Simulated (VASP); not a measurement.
# CsI in VASP: notebook

CsI is run at these levels: LDA; tasks: electric field gradients.

All numbers are computed with VASP 6.6.1; they aren't measurements. Logs are shortened: lines on timing, memory, paths and dates and some standing lists are left out, and cuts for length are marked.

## Step 1: The cell of the first run

It takes space group P4/mmm (No. 123, tetragonal). The conventional cell has a = 4.612 Å, b = 4.612 Å, c = 4.567 Å, α = 90.00°, β = 90.00°, γ = 90.00°. Within 5.2 Å of Cs (site symmetry 4/mmm) lie 8 I at 3.98 Å and 6 Cs at 4.57 to 4.61 Å. I (site symmetry 4/mmm) has 8 Cs at 3.98 Å and 6 I at 4.57 to 4.61 Å within 5.2 Å.

## Step 2: Electric field gradients, LDA (equal xx and yy strain of +1 %)

The input, INCAR:

```
PREC = Accurate
ENCUT = 400
EDIFF = 1E-8
ISMEAR = -1
SIGMA = 0.01
LREAL = F
LASPH = T
NELM = 120
ALGO = Normal
ISIF = 2
LWAVE = F
LCHARG = F
LEFG = T
NBANDS = 15
GGA_COMPAT = F
```

The input, KPOINTS:

```
Automatic mesh
0
Gamma
  7 7 7
```

The input, POSCAR:

```
CsI
1.0
    4.6123670000      0.0000000000      0.0000000000
    0.0000000000      4.6123670000      0.0000000000
    0.0000000000      0.0000000000      4.5667000000
Cs I
1 1
Direct
    0.0000000000      0.0000000000      0.0000000000
    0.5000000000      0.5000000000      0.5000000000
```

Potentials or basis: VASP PAW LDA potentials, release 64 (Cs_sv, I).

Launch:

```
$ cat potpaw_LDA.64/Cs_sv/POTCAR potpaw_LDA.64/I/POTCAR > POTCAR
$ mpirun -np 1 vasp_std > vasp.out
```

OUTCAR:

```text
PREC = Accurate
   ENCUT = 400
   EDIFF = 1E-8
   ISMEAR = -1
   LREAL = F
   LASPH = T
   NELM = 120
   ISIF = 2

 ion  position               nearest neighbor table
   1  0.000  0.000  0.000-
   2  0.500  0.500  0.500-

  LATTYP: Found a simple tetragonal cell.
 ALAT       =     4.6123670000
 C/A-ratio  =     0.9900990099

  Lattice vectors:

 A1 = (   4.6123670000,   0.0000000000,   0.0000000000)
 A2 = (   0.0000000000,   4.6123670000,   0.0000000000)
 A3 = (   0.0000000000,   0.0000000000,   4.5667000000)

Analysis of symmetry for initial positions (statically):
=====================================================================
 Subroutine PRICEL returns:
 Original cell was already a primitive cell.

 Routine SETGRP: Setting up the symmetry group for a
 simple tetragonal supercell.

 Subroutine GETGRP returns: Found 16 space group operations
 (whereof 16 operations were pure point group operations)
 out of a pool of 16 trial point group operations.

The static configuration has the point symmetry D_4h.

Analysis of symmetry for dynamics (positions and initial velocities):
=====================================================================
 Subroutine PRICEL returns:
 Original cell was already a primitive cell.

 Routine SETGRP: Setting up the symmetry group for a
 simple tetragonal supercell.

 Subroutine GETGRP returns: Found 16 space group operations
 (whereof 16 operations were pure point group operations)
 out of a pool of 16 trial point group operations.

The dynamic configuration has the point symmetry D_4h.

 Subroutine INISYM returns: Found 16 space group operations
 (whereof 16 operations are pure point group operations),
 and found     1 'primitive' translations

----------------------------------------------------------------------------------------

                                     Primitive cell

  volume of cell :      97.1517

  direct lattice vectors                    reciprocal lattice vectors
     4.612367000  0.000000000  0.000000000     0.216808420  0.000000000  0.000000000
     0.000000000  4.612367000  0.000000000     0.000000000  0.216808420  0.000000000
     0.000000000  0.000000000  4.566700000     0.000000000  0.000000000  0.218976504

  length of vectors
     4.612367000  4.612367000  4.566700000     0.216808420  0.216808420  0.218976504

  position of ions in fractional coordinates (direct lattice)
     0.000000000  0.000000000  0.000000000
     0.500000000  0.500000000  0.500000000

  ion indices of the primitive-cell ions
   primitive index   ion index
                 1           1
                 2           2

----------------------------------------------------------------------------------------

 KPOINTS: Automatic mesh

Automatic generation of k-mesh.
 Grid dimensions read from file:
 generate k-points for:    7    7    7

 Generating k-lattice:

  Cartesian coordinates                     Fractional coordinates (reciprocal lattice)
     0.030972631  0.000000000  0.000000000     0.142857143  0.000000000  0.000000000
     0.000000000  0.030972631  0.000000000     0.000000000  0.142857143  0.000000000
     0.000000000  0.000000000  0.031282358     0.000000000  0.000000000  0.142857143

  Length of vectors
     0.030972631  0.030972631  0.031282358

  Shift w.r.t. Gamma in fractional coordinates (k-lattice)
     0.000000000  0.000000000  0.000000000

 Subroutine IBZKPT returns following result:
 ===========================================

 Found     40 irreducible k-points:

 Following reciprocal coordinates:
            Coordinates               Weight
  0.000000  0.000000  0.000000      1.000000
  0.142857  0.000000  0.000000      4.000000
  0.285714  0.000000  0.000000      4.000000
  0.428571  0.000000  0.000000      4.000000
  0.142857  0.142857  0.000000      4.000000
  0.285714  0.142857  0.000000      8.000000
[... 16 lines left out ...]
  0.285714  0.000000  0.285714      8.000000
  0.428571  0.000000  0.285714      8.000000
 [... further k-points ...]
   k-points           NKPTS =     40   k-points in BZ     NKDIM =     40   number of bands    NBANDS=     15
   number of dos      NEDOS =    301   number of ions     NIONS =      2
   total plane-waves  NPLWV =  27000
   dimension x,y,z NGX =    30 NGY =   30 NGZ =   30
   dimension x,y,z NGXF=    60 NGYF=   60 NGZF=   60
   ions per type =               1   1
   NGX,Y,Z   is equivalent  to a cutoff of  10.81, 10.81, 10.92 a.u.
   NGXF,Y,Z  is equivalent  to a cutoff of  21.63, 21.63, 21.84 a.u.
 SYSTEM =  unknown system
   PREC   = accura    normal or accurate (medium, high low for compatibility)
   ISTART =      0    job   : 0-new  1-cont  2-samecut
   ICHARG =      2    charge: 1-file 2-atom 10-const
   ISPIN  =      1    spin polarized calculation?
   LNONCOLLINEAR =      F non collinear calculations
   LSORBIT =      F    spin-orbit coupling
   LASPH  =      T    aspherical Exc in radial PAW
   ENCUT  =  400.0 eV  29.40 Ry    5.42 a.u.   7.52  7.52  7.45*2*pi/ulx,y,z
   NELM   =    120;   NELMIN=  2; NELMDL= -5     # of ELM steps
   EDIFF  = 0.1E-07   stopping-criterion for ELM
   LREAL  =      F    real-space projection
   EDIFFG = 0.1E-06   stopping-criterion for IOM
   NSW    =      0    number of steps for IOM
   IBRION =     -1    ionic relax: 0-MD 1-quasi-New 2-CG
   NFREE  =      0    steps in history (QN), initial steepest desc. (CG)
   ISIF   =      2    stress and relaxation
   ISYM   =      2    0-nonsym 1-usesym 2-fastsym
   POTIM  = 0.5000    time-step for ionic-motion
   TEBEG  =    0.0;   TEEND  =   0.0 temperature during run
   PSTRESS=    0.0 pullay stress
   NELECT =      16.0000    total number of electrons
   NUPDOWN=      -1.0000    fix difference up-down
   EMIN   =  10.00;   EMAX   =-10.00  energy-range for DOS
   EFERMI =   0.00;   METHOD = LEGACY
   ISMEAR =    -1;   SIGMA  =   0.01  broadening in eV -4-tet -1-fermi 0-gaus
   EFERMI_NEDOS =   21; number of points for ismear=-14 and -15
   IALGO  =     38    algorithm
   IMIX   =      4    mixing-type and parameters
     AMIX     =   0.40;   BMIX     =  1.00
     AMIX_MAG =   1.60;   BMIX_MAG =  1.00
  volume/ion in A,a.u.               =      48.58       327.81
  Fermi-wavevector in a.u.,A,eV,Ry     =   0.897356  1.695757 10.956061  0.805248
  Thomas-Fermi vector in A             =   2.019930
   LORBIT       =      0    0 simple, 1 ext, 2 COOP (PROOUT), +10 PAW based schemes
   GGA     = CA    functional components
   LHFCALC =     F    Hartree Fock is set to
   AEXX    =    0.0000 exact exchange contribution
   IVDW    =     0    specifies the selected vdW correction
   LEPSILON=     F    determine dielectric tensor
   LRPA    =     F    only Hartree local field effects (RPA)
 non-spin polarized calculation
  energy-cutoff  :      400.00
  volume of cell :       97.15
 maximum number of plane-waves:      1791
 NGX is ok and might be reduce to    30
   NGX = 15   NGY = 15   NGZ = 15

 number of electron      16.0000009 magnetization

 Free energy of the ion-electron system (eV)
  ---------------------------------------------------
  ext. energy  EPLUGINS =         0.00000000
  ---------------------------------------------------
  free energy    TOTEN  =        -6.12480957 eV

  energy without entropy =       -6.12480957  energy(sigma->0) =       -6.12480957

 E-fermi :   0.7716     XC(G=0):  -8.0015

 val. band max:        0.5388616020   @ k =   0.4286   0.4286   0.0000
 cond. band min:       4.0073275331   @ k =   0.0000   0.0000   0.0000
 fundamental gap:      3.4684659311
 Fermi energy:         0.7716321065

 k-point     1 :       0.0000    0.0000    0.0000
  band No.  band energies     occupation
      1     -19.8225      2.00000
      2     -10.1553      2.00000
      3      -6.5258      2.00000
      4      -6.5258      2.00000
      5      -6.5139      2.00000
      6       0.4274      2.00000
      7       0.4274      2.00000
      8       0.4717      2.00000
      9       4.0073      0.00000
     10       4.5157      0.00000
     11       4.5416      0.00000
     12       8.1167      0.00000
     13       8.1923      0.00000
     14       8.1923      0.00000
     15      10.5314      0.00000

 k-point     2 :       0.1429    0.0000    0.0000
  band No.  band energies     occupation
      1     -19.8182      2.00000
      2     -10.1565      2.00000
      3      -6.5567      2.00000
      4      -6.5144      2.00000
      5      -6.5028      2.00000
      6       0.0556      2.00000
      7       0.3985      2.00000
      8       0.4453      2.00000
      9       4.4661      0.00000
     10       4.6570      0.00000
     11       4.9543      0.00000
     12       8.0536      0.00000
     13       8.1199      0.00000
     14       8.2816      0.00000
     15       9.5776      0.00000

 k-point     3 :       0.2857    0.0000    0.0000
  band No.  band energies     occupation
      1     -19.8086      2.00000
      2     -10.1608      2.00000
      3      -6.6182      2.00000
      4      -6.4883      2.00000
      5      -6.4776      2.00000
      6      -0.5806      2.00000
      7       0.3320      2.00000
      8       0.3843      2.00000
      9       4.9885      0.00000
     10       5.4331      0.00000
     11       5.9998      0.00000
     12       8.0375      0.00000
     13       8.0824      0.00000
     14       8.2862      0.00000
     15       8.5173      0.00000
[... 343 lines left out ...]
 k-point    23 :       0.2857    0.0000    0.2857
  band No.  band energies     occupation
      1     -19.7940      2.00000
      2     -10.0983      2.00000
      3      -6.7497      2.00000
      4      -6.6201      2.00000
      5      -6.4571      2.00000
      6      -0.4771      2.00000
      7      -0.0983      2.00000
      8       0.3881      2.00000
      9       5.2611      0.00000
     10       5.6128      0.00000
     11       6.8788      0.00000
     12       6.9526      0.00000
     13       7.9061      0.00000
     14       7.9337      0.00000
     15       9.0097      0.00000

 k-point    24 :       0.4286    0.0000    0.2857
  band No.  band energies     occupation
      1     -19.7867      2.00000
      2     -10.0665      2.00000
      3      -6.7895      2.00000
      4      -6.7165      2.00000
      5      -6.4408      2.00000
      6      -0.5848      2.00000
      7      -0.1252      2.00000
      8       0.4143      2.00000
      9       5.1175      0.00000
     10       5.6694      0.00000
     11       6.8632      0.00000
     12       7.2168      0.00000
     13       7.4374      0.00000
     14       8.5799      0.00000
     15       9.2574      0.00000

 [... further k-points ...]

------------------------ aborting loop because EDIFF is reached ----------------------------------------

  FORCE on cell =-STRESS in cart. coord.  units (eV):
  Direction    XX          YY          ZZ          XY          YZ          ZX
  --------------------------------------------------------------------------------------
  -------------------------------------------------------------------------------------
  Total       -0.9677862     -0.9677862     -0.8635070      0.0000000      0.0000000      0.0000000
  in kB      -15.9602550    -15.9602550    -14.2405331      0.0000000      0.0000000      0.0000000
  external PRESSURE =     -15.3870144 kB  Pullay stress =       0.0000000 kB

 VOLUME and BASIS-vectors are now :
 -----------------------------------------------------------------------------
  energy-cutoff  :      400.00
  volume of cell :       97.15
      direct lattice vectors                 reciprocal lattice vectors
     4.612367000  0.000000000  0.000000000     0.216808420  0.000000000  0.000000000
     0.000000000  4.612367000  0.000000000     0.000000000  0.216808420  0.000000000
     0.000000000  0.000000000  4.566700000     0.000000000  0.000000000  0.218976504

 POSITION                                       TOTAL-FORCE (eV/Angst)
 -----------------------------------------------------------------------------------
      0.00000      0.00000      0.00000         0.000000      0.000000      0.000000
      2.30618      2.30618      2.28335         0.000000      0.000000      0.000000
 -----------------------------------------------------------------------------------
    total drift:                                0.000000     -0.000000     -0.000000

  FREE ENERGIE OF THE ION-ELECTRON SYSTEM (eV)
  ---------------------------------------------------
  free  energy   TOTEN  =        -6.1248095662 eV

  energy  without entropy=       -6.1248095662  energy(sigma->0) =       -6.12480957

 Electric field gradients (V/A^2)
---------------------------------------------------------------------
 ion       V_xx      V_yy      V_zz      V_xy      V_xz      V_yz
---------------------------------------------------------------------
   1      -1.815    -1.815     3.629    -0.000    -0.000     0.000
   2       3.224     3.224    -6.448    -0.000     0.000    -0.000
---------------------------------------------------------------------

 Electric field gradients after diagonalization (V/A^2)
 (convention: |V_zz| > |V_xx| > |V_yy|)
----------------------------------------------------------------------
 ion       V_xx      V_yy      V_zz     asymmetry (V_yy - V_xx)/ V_zz
----------------------------------------------------------------------
   1      -1.815    -1.815     3.629       0.000
   2       3.224     3.224    -6.448       0.000
----------------------------------------------------------------------

           NMR quadrupolar parameters

 Cq : quadrupolar parameter    Cq=e*Q*V_zz/h
 eta: asymmetry parameters     (V_yy - V_xx)/ V_zz
 Q  : nuclear electric quadrupole moment in mb (millibarn)
----------------------------------------------------------------------
 ion       Cq(MHz)       eta       Q (mb)
----------------------------------------------------------------------
   1       0.009       0.000       1.000
   2      -0.016       0.000       1.000
----------------------------------------------------------------------
```

It took 42 s on 1 thread of Intel Xeon 8259CL, shared host; peak memory 0.17 GiB.

Results:

- Free energy: -6.1248 eV
- Pressure: -1.5 GPa
- Band gap on the k mesh: 3.47 eV (least direct gap 3.54 eV)
- Largest electric field gradient by atom: Cs +3.6; I -6.4 V/Å²

Electric field gradients, principal values (V/Å²):
| atom | least | middle | greatest (by size) |
| --- | --- | --- | --- |
| 1 Cs | -1.815 | -1.815 | 3.629 |
| 2 I | 3.224 | 3.224 | -6.448 |

Caveat: the cell differs from its parent crystal (equal xx and yy strain of +1 %); without QUAD_EFG the Cq values of the log hold for a quadrupole moment of 1 mb, not for the nuclei; spin-orbit coupling is left out, which moves the levels of the heavy elements; an odd mesh through Γ misses points on the zone boundary, where band edges can lie.

(Part 1 of 3 ends here.)
